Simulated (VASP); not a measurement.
# InAs (F-43m) in VASP: single point with PBE

Aim: the single point of InAs with PBE.

All numbers are computed with VASP 6.6.1; they aren't measurements. Logs are shortened: lines on timing, memory, paths and dates and some standing lists are left out, and cuts for length are marked.

### 1 The cell of the first run

It takes space group F-43m (No. 216, cubic). The conventional cell has a = 6.186 Å, b = 6.186 Å, c = 6.186 Å, α = 90.00°, β = 90.00°, γ = 90.00°. Within 3.5 Å of In (site symmetry -43m) lie 4 As at 2.68 Å. Within 3.5 Å of As (site symmetry -43m) lie 4 In at 2.68 Å.

### 2 Single point, PBE

Contents of POSCAR:

```
InAs
1.0
    0.0000000000      3.0932301326      3.0932301326
    3.0932301326      0.0000000000      3.0932301326
    3.0932301326      3.0932301326      0.0000000000
In As
1 1
Direct
    0.0000000000      0.0000000000      0.0000000000
    0.2500000000      0.2500000000      0.2500000000
```

Contents of INCAR.step1:

```
SYSTEM = InAs
ALGO = Normal ; EDIFF = 1E-6
ENCUT = 400 ; GGA = PE
GGA_COMPAT = .FALSE. ; ISIF = 2
ISMEAR = 0 ; LASPH = .TRUE.
LCHARG = .TRUE. ; LORBIT = 11
LREAL = .FALSE. ; LWAVE = .FALSE.
NBANDS = 16 ; NEDOS = 2001
NELM = 120 ; PREC = Accurate
SIGMA = 0.1
```

Contents of KPOINTS.step1:

```
k-points
0
G
  12 12 12
  0 0 0
```

Contents of INCAR.step2:

```
SYSTEM = InAs
ALGO = Normal ; EDIFF = 1E-6
ENCUT = 400 ; GGA = PE
GGA_COMPAT = .FALSE. ; ICHARG = 11
ISIF = 2 ; ISMEAR = -5
LASPH = .TRUE. ; LCHARG = .FALSE.
LORBIT = 10 ; LREAL = .FALSE.
LWAVE = .FALSE. ; NBANDS = 16
NEDOS = 2001 ; NELM = 120
PREC = Accurate ; SIGMA = 0.1
```

Contents of KPOINTS.step2:

```
k-points
0
G
  18 18 18
  0 0 0
```

Potentials or basis: VASP PAW PBE potentials, release 64 (In_d, As).

On the command line:

```console
cat potpaw_PBE.64/In_d/POTCAR potpaw_PBE.64/As/POTCAR > POTCAR
cp INCAR.step1 INCAR
cp KPOINTS.step1 KPOINTS
mpirun -np 1 vasp_std > vasp.out
cp INCAR.step2 INCAR
cp KPOINTS.step2 KPOINTS
mpirun -np 1 vasp_std > vasp.out
```

OUTCAR:

```text
SYSTEM = InAs
   EDIFF = 1E-6
   ENCUT = 400
   GGA = PE
   ICHARG = 11
   ISIF = 2
   ISMEAR = -5
   LASPH = .TRUE.
   LORBIT = 10
   LREAL = .FALSE.
   NELM = 120
   PREC = Accurate

 ion  position               nearest neighbor table
   1  0.000  0.000  0.000-   2 2.68   2 2.68   2 2.68   2 2.68
   2  0.250  0.250  0.250-   1 2.68   1 2.68   1 2.68   1 2.68

  LATTYP: Found a face centered cubic cell.
 ALAT       =     6.1864602652

  Lattice vectors:

 A1 = (   0.0000000000,   3.0932301326,   3.0932301326)
 A2 = (   3.0932301326,   0.0000000000,   3.0932301326)
 A3 = (   3.0932301326,   3.0932301326,   0.0000000000)

Analysis of symmetry for initial positions (statically):
=====================================================================
 Subroutine PRICEL returns:
 Original cell was already a primitive cell.

 Routine SETGRP: Setting up the symmetry group for a
 face centered cubic supercell.

 Subroutine GETGRP returns: Found 24 space group operations
 (whereof 24 operations were pure point group operations)
 out of a pool of 48 trial point group operations.

The static configuration has the point symmetry T_d .

Analysis of symmetry for dynamics (positions and initial velocities):
=====================================================================
 Subroutine PRICEL returns:
 Original cell was already a primitive cell.

 Routine SETGRP: Setting up the symmetry group for a
 face centered cubic supercell.

 Subroutine GETGRP returns: Found 24 space group operations
 (whereof 24 operations were pure point group operations)
 out of a pool of 48 trial point group operations.

The dynamic configuration has the point symmetry T_d .

 Subroutine INISYM returns: Found 24 space group operations
 (whereof 24 operations are pure point group operations),
 and found     1 'primitive' translations

----------------------------------------------------------------------------------------

                                     Primitive cell

  volume of cell :      59.1925

  direct lattice vectors                    reciprocal lattice vectors
     0.000000000  3.093230133  3.093230133    -0.161643324  0.161643324  0.161643324
     3.093230133  0.000000000  3.093230133     0.161643324 -0.161643324  0.161643324
     3.093230133  3.093230133  0.000000000     0.161643324  0.161643324 -0.161643324

  length of vectors
     4.374488005  4.374488005  4.374488005     0.279974450  0.279974450  0.279974450

  position of ions in fractional coordinates (direct lattice)
     0.000000000  0.000000000  0.000000000
     0.250000000  0.250000000  0.250000000

  ion indices of the primitive-cell ions
   primitive index   ion index
                 1           1
                 2           2

----------------------------------------------------------------------------------------

 KPOINTS: k-points

Automatic generation of k-mesh.
 Grid dimensions read from file:
 generate k-points for:   18   18   18

 Generating k-lattice:

  Cartesian coordinates                     Fractional coordinates (reciprocal lattice)
    -0.008980185  0.008980185  0.008980185     0.055555556  0.000000000  0.000000000
     0.008980185 -0.008980185  0.008980185     0.000000000  0.055555556  0.000000000
     0.008980185  0.008980185 -0.008980185     0.000000000  0.000000000  0.055555556

  Length of vectors
     0.015554136  0.015554136  0.015554136

  Shift w.r.t. Gamma in fractional coordinates (k-lattice)
     0.000000000  0.000000000  0.000000000

 TETIRR: Found    806 inequivalent tetrahedra from    34992

 Subroutine IBZKPT returns following result:
 ===========================================

 Found    195 irreducible k-points:

 Following reciprocal coordinates:
            Coordinates               Weight
  0.000000  0.000000  0.000000      1.000000
  0.055556  0.000000  0.000000      8.000000
  0.111111  0.000000  0.000000      8.000000
  0.166667  0.000000  0.000000      8.000000
  0.222222  0.000000  0.000000      8.000000
  0.277778  0.000000  0.000000      8.000000
[... 16 lines left out ...]
 -0.277778  0.055556  0.000000     24.000000
 -0.222222  0.055556  0.000000     24.000000
 [... further k-points ...]
   k-points           NKPTS =    195   k-points in BZ     NKDIM =    195   number of bands    NBANDS=     16
   number of dos      NEDOS =   2001   number of ions     NIONS =      2
   total plane-waves  NPLWV =  27000
   dimension x,y,z NGX =    30 NGY =   30 NGZ =   30
   dimension x,y,z NGXF=    60 NGYF=   60 NGZF=   60
   ions per type =               1   1
   NGX,Y,Z   is equivalent  to a cutoff of  11.40, 11.40, 11.40 a.u.
   NGXF,Y,Z  is equivalent  to a cutoff of  22.80, 22.80, 22.80 a.u.
 SYSTEM =  InAs
   PREC   = accura    normal or accurate (medium, high low for compatibility)
   ISTART =      0    job   : 0-new  1-cont  2-samecut
   ICHARG =     11    charge: 1-file 2-atom 10-const
   ISPIN  =      1    spin polarized calculation?
   LNONCOLLINEAR =      F non collinear calculations
   LSORBIT =      F    spin-orbit coupling
   LASPH  =      T    aspherical Exc in radial PAW
   ENCUT  =  400.0 eV  29.40 Ry    5.42 a.u.   7.13  7.13  7.13*2*pi/ulx,y,z
   NELM   =    120;   NELMIN=  2; NELMDL=  0     # of ELM steps
   EDIFF  = 0.1E-05   stopping-criterion for ELM
   LREAL  =      F    real-space projection
   EDIFFG = 0.1E-04   stopping-criterion for IOM
   NSW    =      0    number of steps for IOM
   IBRION =     -1    ionic relax: 0-MD 1-quasi-New 2-CG
   NFREE  =      0    steps in history (QN), initial steepest desc. (CG)
   ISIF   =      2    stress and relaxation
   ISYM   =      2    0-nonsym 1-usesym 2-fastsym
   POTIM  = 0.5000    time-step for ionic-motion
   TEBEG  =    0.0;   TEEND  =   0.0 temperature during run
   PSTRESS=    0.0 pullay stress
   NELECT =      18.0000    total number of electrons
   NUPDOWN=      -1.0000    fix difference up-down
   EMIN   =  10.00;   EMAX   =-10.00  energy-range for DOS
   EFERMI =   0.00;   METHOD = LEGACY
   ISMEAR =    -5;   SIGMA  =   0.10  broadening in eV -4-tet -1-fermi 0-gaus
   EFERMI_NEDOS =   21; number of points for ismear=-14 and -15
   IALGO  =     38    algorithm
   IMIX   =      4    mixing-type and parameters
     AMIX     =   0.40;   BMIX     =  1.00
     AMIX_MAG =   1.60;   BMIX_MAG =  1.00
  volume/ion in A,a.u.               =      29.60       199.73
  Fermi-wavevector in a.u.,A,eV,Ry     =   1.100889  2.080378 16.489663  1.211956
  Thomas-Fermi vector in A             =   2.237307
   LORBIT       =     10    0 simple, 1 ext, 2 COOP (PROOUT), +10 PAW based schemes
   GGA     = PE    functional components
   LHFCALC =     F    Hartree Fock is set to
   AEXX    =    0.0000 exact exchange contribution
   IVDW    =     0    specifies the selected vdW correction
   LEPSILON=     F    determine dielectric tensor
   LRPA    =     F    only Hartree local field effects (RPA)
 non-spin polarized calculation
 Fermi weights with tetrahedron method with Bloechl corrections
  energy-cutoff  :      400.00
  volume of cell :       59.19
 maximum number of plane-waves:      1090
 NGX is ok and might be reduce to    30

 number of electron      18.0000004 magnetization

 Free energy of the ion-electron system (eV)
  ---------------------------------------------------
  ext. energy  EPLUGINS =         0.00000000
  ---------------------------------------------------
  free energy    TOTEN  =        -7.71976887 eV

  energy without entropy =       -7.71976887  energy(sigma->0) =       -7.71976887

 E-fermi :   3.8424     XC(G=0):  -8.7963

 val. band max:        3.8412888619   @ k =   0.0000   0.0000   0.0000
 cond. band min:       3.8412891813   @ k =   0.0000   0.0000   0.0000
 fundamental gap:      0.0000003193
 Fermi energy:         3.8423814344

 k-point     1 :       0.0000    0.0000    0.0000
  band No.  band energies     occupation
      1     -10.4262      2.00000
      2     -10.4262      2.00000
      3     -10.4262      2.00000
      4     -10.3247      2.00000
      5     -10.3247      2.00000
      6      -7.6005      2.00000
[... 8 lines left out ...]
     15      13.3464      0.00000
     16      13.3464      0.00000

 k-point     2 :       0.0556    0.0000    0.0000
  band No.  band energies     occupation
      1     -10.4292      2.00000
      2     -10.4252      2.00000
      3     -10.4252      2.00000
      4     -10.3247      2.00000
      5     -10.3247      2.00000
      6      -7.5719      2.00000
[... 8 lines left out ...]
     15      13.0418      0.00000
     16      13.0419      0.00000

 k-point     3 :       0.1111    0.0000    0.0000
  band No.  band energies     occupation
      1     -10.4378      2.00000
      2     -10.4225      2.00000
      3     -10.4225      2.00000
      4     -10.3248      2.00000
      5     -10.3248      2.00000
      6      -7.4877      2.00000
[... 8 lines left out ...]
     15      12.6312      0.00000
     16      12.6312      0.00000

 k-point     4 :       0.1667    0.0000    0.0000
  band No.  band energies     occupation
      1     -10.4508      2.00000
      2     -10.4185      2.00000
      3     -10.4185      2.00000
      4     -10.3246      2.00000
      5     -10.3246      2.00000
      6      -7.3522      2.00000
[... 8 lines left out ...]
     15      12.3502      0.00000
     16      12.3502      0.00000
[... 324 lines left out ...]
 k-point    22 :      -0.3333    0.0556    0.0000
  band No.  band energies     occupation
      1     -10.5028      2.00000
      2     -10.4045      2.00000
      3     -10.4033      2.00000
      4     -10.3230      2.00000
      5     -10.3200      2.00000
      6      -6.6501      2.00000
[... 8 lines left out ...]
     15      12.5369      0.00000
     16      13.4916      0.00000

 k-point    23 :      -0.2778    0.0556    0.0000
  band No.  band energies     occupation
      1     -10.4893      2.00000
      2     -10.4082      2.00000
      3     -10.4062      2.00000
      4     -10.3247      2.00000
      5     -10.3212      2.00000
      6      -6.8682      2.00000
[... 8 lines left out ...]
     15      12.1157      0.00000
     16      13.0541      0.00000

 k-point    24 :      -0.2222    0.0556    0.0000
  band No.  band energies     occupation
      1     -10.4740      2.00000
      2     -10.4126      2.00000
      3     -10.4101      2.00000
      4     -10.3258      2.00000
      5     -10.3223      2.00000
      6      -7.0833      2.00000
[... 8 lines left out ...]
     15      12.1640      0.00000
     16      12.8457      0.00000

 [... further k-points ...]

------------------------ aborting loop because EDIFF is reached ----------------------------------------

  FORCE on cell =-STRESS in cart. coord.  units (eV):
  Direction    XX          YY          ZZ          XY          YZ          ZX
  --------------------------------------------------------------------------------------
  -------------------------------------------------------------------------------------
  Total        0.0125118      0.0125118      0.0125118      0.0000000      0.0000000     -0.0000000
  in kB        0.3386600      0.3386600      0.3386600      0.0000000      0.0000000     -0.0000000
  external PRESSURE =       0.3386600 kB  Pullay stress =       0.0000000 kB

 VOLUME and BASIS-vectors are now :
 -----------------------------------------------------------------------------
  energy-cutoff  :      400.00
  volume of cell :       59.19
      direct lattice vectors                 reciprocal lattice vectors
     0.000000000  3.093230133  3.093230133    -0.161643324  0.161643324  0.161643324
     3.093230133  0.000000000  3.093230133     0.161643324 -0.161643324  0.161643324
     3.093230133  3.093230133  0.000000000     0.161643324  0.161643324 -0.161643324

 POSITION                                       TOTAL-FORCE (eV/Angst)
 -----------------------------------------------------------------------------------
      0.00000      0.00000      0.00000        -0.000000     -0.000000      0.000000
      1.54662      1.54662      1.54662         0.000000      0.000000     -0.000000
 -----------------------------------------------------------------------------------
    total drift:                                0.000000      0.000000      0.000000

  FREE ENERGIE OF THE ION-ELECTRON SYSTEM (eV)
  ---------------------------------------------------
  free  energy   TOTEN  =        -7.7197688661 eV

  energy  without entropy=       -7.7197688661  energy(sigma->0) =       -7.71976887

 total charge

# of ion       s       p       d       tot
------------------------------------------
    1        0.850   0.670   9.880  11.400
    2        1.226   1.526   0.019   2.771
--------------------------------------------------
tot          2.076   2.196   9.899  14.171
```

Run time: 2.5 min. Hardware: 1 thread of Intel Xeon 8481C, shared host; peak memory 0.26 GiB.

Results:

- Valence electrons inside the program's atomic spheres: In 11.40; As 2.77

Caveat: spin-orbit coupling is left out, which moves the levels of the heavy elements.
